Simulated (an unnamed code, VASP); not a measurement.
## One calculation of ReB, two programs

```
CELL_PARAMETERS angstrom
2.81810 0.00000 0.00000
0.00000 2.81810 0.00000
0.00000 0.00000 5.92106
ATOMIC_POSITIONS crystal
Re 0.50000 0.50000 0.21214
Re 0.50000 0.50000 0.78786
B 0.00000 0.50000 0.50000
B 0.50000 0.00000 0.50000
```

Alike in both runs: functional PBE; k mesh 6 × 6 × 4; occupations gaussian, width 0.1 eV; no spin polarisation.

The unnamed code relaxed the structure, and its values are those at the end. VASP's run is a single point on that final structure, the one shown.

```csv
,VASP,unnamed code
version,VASP 6.6.1,unnamed code
potentials or method,"VASP PAW PBE potentials, release 64 (Re_sv_GW, B_h)","scalar-relativistic, plane waves, PAW"
plane-wave cutoff (eV),1230,420
valence electrons in the cell,36,36
```

|  | VASP | unnamed code | unnamed code less VASP |
| --- | --- | --- | --- |
| gap on the k mesh at the Fermi level (eV) | none | none | - |
| pressure (GPa) | -0.4 | -0.3 | +0.16 |
| rms of the force components (eV/Å) | 0.015 | 0.014 | -0.0015 |

A gap of «none» marks a metal or a gap that the smearing closes.

The k mesh is coarse, so the values compare programs but aren't converged. Neither program's run includes spin-orbit coupling.

Time and hardware:

|  | unnamed code | VASP |
| --- | --- | --- |
| wall time | 36 s | not given |
| run on | 1 thread | 1 core |
| processor | Intel Xeon at 2.7 GHz | AMD EPYC 9R45 (Zen 5) |
| launch command | `dft run input.yaml --threads 1 --pin off --max-ram 2560MiB --backend cpu --events-out ev --progress --plain --runs-dir out` | `mpirun -np 1 vasp_std > vasp.out` |

Each time is that of a single run on a host shared with other jobs, which can slow it. The unnamed code's time covers its whole relaxation, of 12 steps. The unnamed code was a development build. These times show the scale of the cost.
